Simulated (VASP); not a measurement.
# Be (I4/mcm) in VASP: further runs

The runs below take Be through single point, with PBEsol.

Everything below comes from runs of VASP 6.6.1. Logs are shortened: lines on timing, memory, paths and dates and some standing lists are left out, and cuts for length are marked.

### 1 The cell of the first run

It takes space group I4/mcm (No. 140, tetragonal). Conventional cell: a = 5.720 Å, b = 5.720 Å, c = 4.851 Å, α = 90.00°, β = 90.00°, γ = 90.00°. Within 3.4 Å of Be (site symmetry m2m) lie 11 Be at 2.60 to 3.04 Å.

### 2 Single point, PBEsol (Ba replaced by Be, lengths x 0.668, strained)

File INCAR:

```
SYSTEM = Be
ALGO = Normal ; EDIFF = 1E-6
ENCUT = 600 ; GGA = PS
GGA_COMPAT = .FALSE. ; ISIF = 2
ISMEAR = 0 ; LASPH = .TRUE.
LCHARG = .FALSE. ; LREAL = .FALSE.
LWAVE = .FALSE. ; NBANDS = 12
NELM = 120 ; PREC = Accurate
SIGMA = 0.1
```

File KPOINTS:

```
k-points
0
G
  6 6 6
  0 0 0
```

File POSCAR:

```
Be
1.0
   -2.8600493355      2.8600493355      2.4255833456
    2.8600493355     -2.8600493355      2.4255833456
    2.8600493355      2.8600493355     -2.4255833456
Be
4
Direct
    0.8395374576      0.6604625424      0.5000000000
    0.1604625424      0.3395374576      0.5000000000
    0.3395374576      0.8395374576      0.1790749152
    0.6604625424      0.1604625424      0.8209250848
```

Potentials or basis: VASP PAW PBE potentials, release 64 (Be).

Launch:

```sh
cat potpaw_PBE.64/Be/POTCAR > POTCAR
mpirun -np 1 vasp_std > vasp.out
```

OUTCAR:

```text
SYSTEM = Be
   EDIFF = 1E-6
   ENCUT = 600
   GGA = PS
   ISIF = 2
   ISMEAR = 0
   LASPH = .TRUE.
   LREAL = .FALSE.
   NELM = 120
   PREC = Accurate

 ion  position               nearest neighbor table
   1  0.840  0.660  0.500-
   2  0.160  0.340  0.500-
   3  0.340  0.840  0.179-
   4  0.660  0.160  0.821-

  LATTYP: Found a body centered tetragonal cell.
 ALAT       =     5.7200986710
 C/A-ratio  =     0.8480914352

  Lattice vectors:

 A1 = (  -2.8600493355,   2.8600493355,   2.4255833456)
 A2 = (   2.8600493355,  -2.8600493355,   2.4255833456)
 A3 = (   2.8600493355,   2.8600493355,  -2.4255833456)

Analysis of symmetry for initial positions (statically):
=====================================================================
 Subroutine PRICEL returns:
 Original cell was already a primitive cell.

 Routine SETGRP: Setting up the symmetry group for a
 body centered tetragonal supercell.

 Subroutine GETGRP returns: Found 16 space group operations
 (whereof  8 operations were pure point group operations)
 out of a pool of 16 trial point group operations.

The static configuration has the point symmetry C_4h.
 The point group associated with its full space group is D_4h.

Analysis of symmetry for dynamics (positions and initial velocities):
=====================================================================
 Subroutine PRICEL returns:
 Original cell was already a primitive cell.

 Routine SETGRP: Setting up the symmetry group for a
 body centered tetragonal supercell.

 Subroutine GETGRP returns: Found 16 space group operations
 (whereof  8 operations were pure point group operations)
 out of a pool of 16 trial point group operations.

The dynamic configuration has the point symmetry C_4h.
 The point group associated with its full space group is D_4h.

 Subroutine INISYM returns: Found 16 space group operations
 (whereof  8 operations are pure point group operations),
 and found     1 'primitive' translations

----------------------------------------------------------------------------------------

                                     Primitive cell

  volume of cell :      79.3639

  direct lattice vectors                    reciprocal lattice vectors
[... 98 lines left out ...]
   ISYM   =      2    0-nonsym 1-usesym 2-fastsym
   POTIM  = 0.5000    time-step for ionic-motion
   TEBEG  =    0.0;   TEEND  =   0.0 temperature during run
   PSTRESS=    0.0 pullay stress
   NELECT =       8.0000    total number of electrons
   NUPDOWN=      -1.0000    fix difference up-down
   EMIN   =  10.00;   EMAX   =-10.00  energy-range for DOS
   EFERMI =   0.00;   METHOD = LEGACY
   ISMEAR =     0;   SIGMA  =   0.10  broadening in eV -4-tet -1-fermi 0-gaus
   EFERMI_NEDOS =   21; number of points for ismear=-14 and -15
   IALGO  =     38    algorithm
   IMIX   =      4    mixing-type and parameters
     AMIX     =   0.40;   BMIX     =  1.00
     AMIX_MAG =   1.60;   BMIX_MAG =  1.00
  volume/ion in A,a.u.               =      19.84       133.89
  Fermi-wavevector in a.u.,A,eV,Ry     =   0.761898  1.439779  7.898035  0.580489
  Thomas-Fermi vector in A             =   1.861240
   LORBIT       =      0    0 simple, 1 ext, 2 COOP (PROOUT), +10 PAW based schemes
   GGA     = PS    functional components
   LHFCALC =     F    Hartree Fock is set to
   AEXX    =    0.0000 exact exchange contribution
   IVDW    =     0    specifies the selected vdW correction
   LEPSILON=     F    determine dielectric tensor
   LRPA    =     F    only Hartree local field effects (RPA)
 non-spin polarized calculation
 Gauss-broadening in eV      SIGMA  =   0.10
  energy-cutoff  :      600.00
  volume of cell :       79.36
 maximum number of plane-waves:      2693
 NGX is ok and might be reduce to    40

 number of electron       8.0000000 magnetization

 Free energy of the ion-electron system (eV)
  ---------------------------------------------------
  ext. energy  EPLUGINS =         0.00000000
  ---------------------------------------------------
  free energy    TOTEN  =        -9.70260033 eV

  energy without entropy =       -9.69683321  energy(sigma->0) =       -9.69971677

 E-fermi :   1.0544     XC(G=0):  -7.8826

 val. band max:        1.0493762714   @ k =   0.1667  -0.0000   0.0000
 cond. band min:       1.2060482097   @ k =   0.5000   0.5000   0.1667
 fundamental gap:      0.1566719383
 Fermi energy:         1.0543522994

 k-point     1 :       0.0000    0.0000    0.0000
  band No.  band energies     occupation
      1      -5.6105      2.00000
      2       1.2700      0.00229
      3       1.9269      0.00000
      4       1.9269      0.00000
      5       2.5636      0.00000
      6       2.7573      0.00000
      7       2.7573      0.00000
      8       3.0084      0.00000
      9       3.3617      0.00000
     10       4.2874      0.00000
     11       4.5240      0.00000
     12       4.5240      0.00000
[... 331 lines left out ...]
 k-point    24 :      -0.1667   -0.3333    0.1667
  band No.  band energies     occupation
      1      -4.1518      2.00000
      2      -1.8765      2.00000
      3      -0.3968      2.00000
      4      -0.3165      2.00000
      5       1.6573      0.00000
      6       2.6005      0.00000
      7       2.7500      0.00000
      8       4.7638      0.00000
      9       4.9656      0.00000
     10       6.3598      0.00000
     11       7.9433      0.00000
     12       8.4221      0.00000

 [... further k-points ...]

------------------------ aborting loop because EDIFF is reached ----------------------------------------

  FORCE on cell =-STRESS in cart. coord.  units (eV):
  Direction    XX          YY          ZZ          XY          YZ          ZX
  --------------------------------------------------------------------------------------
  -------------------------------------------------------------------------------------
  Total      -10.2579343    -10.2579343    -11.7981457      0.0000000      0.0000000     -0.0000000
  in kB     -207.0843376   -207.0843376   -238.1776987      0.0000000      0.0000000     -0.0000000
  external PRESSURE =    -217.4487913 kB  Pullay stress =       0.0000000 kB

 VOLUME and BASIS-vectors are now :
 -----------------------------------------------------------------------------
  energy-cutoff  :      600.00
  volume of cell :       79.36
      direct lattice vectors                 reciprocal lattice vectors
    -2.860049335  2.860049335  2.425583346     0.000000000  0.174822159  0.206135980
     2.860049335 -2.860049335  2.425583346     0.174822159  0.000000000  0.206135980
     2.860049335  2.860049335 -2.425583346     0.174822159  0.174822159  0.000000000

 POSITION                                       TOTAL-FORCE (eV/Angst)
 -----------------------------------------------------------------------------------
      0.91786      1.94219      2.42558        -0.186607      0.186607     -0.000000
      1.94219      0.91786      0.00000         0.186607     -0.186607     -0.000000
      1.94219     -0.91786      2.42558         0.186607      0.186607      0.000000
      0.91786      3.77791     -0.00000        -0.186607     -0.186607     -0.000000
 -----------------------------------------------------------------------------------
    total drift:                                0.000000      0.000000      0.000000

  FREE ENERGIE OF THE ION-ELECTRON SYSTEM (eV)
  ---------------------------------------------------
  free  energy   TOTEN  =        -9.7026003319 eV

  energy  without entropy=       -9.6968332116  energy(sigma->0) =       -9.69971677
```

stdout:

```text
POSCAR found type information on POSCAR Be
 POSCAR found :  1 types and       4 ions
 scaLAPACK will be used
 -----------------------------------------------------------------------------
|                                                                             |
|                                                                             |
|     You enforced a specific xc type in the INCAR file but a different       |
|     I HOPE YOU KNOW WHAT YOU ARE DOING!                                     |
|                                                                             |
 -----------------------------------------------------------------------------

 LDA part: xc-table for (Slater+PW92), standard interpolation
 POSCAR, INCAR and KPOINTS ok, starting setup
 FFT: planning ... GRIDC
 FFT: planning ... GRID_SOFT
 FFT: planning ... GRID
 WAVECAR not read
 entering main loop
```

It took 28 s on 1 thread of Intel Xeon (Emerald Rapids), shared host; peak memory 0.23 GiB.

What came out:

```yaml
Free_energy: -9.7026 eV
Pressure: -21.7 GPa
Largest_force: 0.264 eV/Å
Band_gap_on_the_k_mesh: zero (bands 4 and 5 overlap by 2.27 eV)
```

Forces on the atoms (eV/Å):
```
Be  -0.187  0.187  0.000
Be   0.187 -0.187  0.000
Be   0.187  0.187  0.000
Be  -0.187 -0.187  0.000
```

Caveat: the cell differs from its parent crystal (Ba replaced by Be, lengths x 0.668, strained); the cell stands under tension; the PAW data sets were made with another functional, which shifts forces and pressure a little.

### 3 Single point, PBEsol (Ba replaced by Be, lengths x 0.668, strained)

File INCAR:

```
SYSTEM = Be
PREC = Accurate ; ENCUT = 600
EDIFF = 1E-6 ; ISMEAR = 0
SIGMA = 0.1 ; LREAL = .False.
LASPH = .True. ; NELM = 120
ALGO = Normal ; ISIF = 2
LWAVE = .False. ; LCHARG = .True.
GGA = PS ; LELF = .True.
LVHAR = .True. ; NBANDS = 12
GGA_COMPAT = .False.
```

File KPOINTS:

```
regular mesh
0
Gamma
  12 12 12
  0 0 0
```

File POSCAR:

```
Be
1.0
   -2.7324614401      2.7324614401      2.3839666261
    2.7324614401     -2.7324614401      2.3839666261
    2.7324614401      2.7324614401     -2.3839666261
Be
4
Direct
    0.8207095517      0.6792904483      0.5000000000
    0.1792904483      0.3207095517      0.5000000000
    0.3207095517      0.8207095517      0.1414191034
    0.6792904483      0.1792904483      0.8585808966
```

Potentials or basis: VASP PAW PBE potentials, release 64 (Be).

Launch:

```sh
cat potpaw_PBE.64/Be/POTCAR > POTCAR
mpirun -np 1 vasp_std > vasp.out
```

It took 61 s on 1 thread of Intel Xeon (Emerald Rapids), shared host; peak memory 0.28 GiB.

It converged, with:

```
Free energy            : -10.6066 eV
Pressure               : -22.4 GPa
Largest force          : 0.441 eV/Å
Band gap on the k mesh : zero (bands 4 and 5 overlap by 2.83 eV)
```

Forces in eV/Å, atoms in the order of the input:
```
Be  -0.312  0.312  0.000
Be   0.312 -0.312  0.000
Be   0.312  0.312  0.000
Be  -0.312 -0.312  0.000
```

Stress tensor (GPa, compression positive):
```
-21.01   0.00   0.00
  0.00 -21.01   0.00
  0.00   0.00 -25.16
```

Levels at points of the mesh, in eV from the Fermi level:
| k point | band 2 | band 3 | band 4 | band 5 | band 6 | band 7 |
| --- | --- | --- | --- | --- | --- | --- |
| (0.00, 0.00, 0.00) | 0.42 | 0.77 | 0.77 | 1.32 | 1.32 | 2.59 |
| (0.50, 0.00, 0.00) | -4.60 | -1.10 | -1.10 | 0.54 | 0.54 | 3.74 |
| (0.50, 0.50, 0.00) | -4.59 | -0.25 | 0.53 | 0.56 | 1.00 | 2.97 |
| (0.50, 0.50, 0.50) | -2.77 | -2.77 | -2.11 | -2.00 | -0.70 | 4.31 |

Caveat: the cell differs from its parent crystal (Ba replaced by Be, lengths x 0.668, strained); the cell stands under tension; the PAW data sets were made with another functional, which shifts forces and pressure a little.

The gap in the log of VASP goes by the Fermi energy; the results here count the filled bands.